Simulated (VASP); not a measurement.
A run of VASP 6.6.1 is set up as follows.

The input INCAR:

```
ALGO     = Normal         # electronic algorithm
EDIFF    = 1E-6           # SCF threshold, eV
ENCUT    = 500            # plane-wave cutoff, eV
GGA_COMPAT= False        
ISIF     = 2              # what is computed and relaxed
ISMEAR   = 0              # smearing method
LASPH    = True           # aspherical terms in the spheres
LCHARG   = False          # write CHGCAR
LREAL    = False          # projectors in reciprocal space
LWAVE    = False          # write WAVECAR
NBANDS   = 48             # bands
NELM     = 120            # most SCF steps
PREC     = Accurate       # precision mode
SIGMA    = 0.1            # smearing width, eV
```

File KPOINTS:

```
k-points
0
Gamma
  4 4 4
```

The input POSCAR:

```
NbTe4
1.0
    6.4990000000      0.0000000000      0.0000000000
    0.0000000000      6.4990000000      0.0000000000
    0.0000000000      0.0000000000      6.8370000000
Nb Te
2 8
Direct
    0.0000000000      0.0000000000      0.2500000000
    0.0000000000      0.0000000000      0.7500000000
    0.1425000000      0.3316000000      0.0000000000
    0.6684000000      0.1425000000      0.0000000000
    0.8575000000      0.6684000000      0.0000000000
    0.3316000000      0.8575000000      0.0000000000
    0.8575000000      0.3316000000      0.5000000000
    0.3316000000      0.1425000000      0.5000000000
    0.1425000000      0.6684000000      0.5000000000
    0.6684000000      0.8575000000      0.5000000000
```

Potentials or basis: VASP PAW LDA potentials, release 64 (Nb_sv, Te).

Command:

```console
$ cat potpaw_LDA.64/Nb_sv/POTCAR potpaw_LDA.64/Te/POTCAR > POTCAR
$ mpirun -np 1 vasp_std > vasp.out
```

Problem. Estimate the band gap on the k mesh.

Solution. Zero (bands 37 and 38 overlap by 0.54 eV).

Problem. What does it give for the largest force?

Solution. 0.526 eV/Å.

Problem. Predict the pressure.

Solution. -2.4 GPa.

Stress tensor (GPa, compression positive):
```
-2.21  0.00  0.00
 0.00 -2.21  0.00
 0.00  0.00 -2.89
```

Caveat: spin-orbit coupling is left out, which moves the levels of the heavy elements.

Cost: the LDA single point behind this (10 atoms in its input) took 6.4 min on one MPI rank of virtual AMD Turin. The host was shared with other jobs.
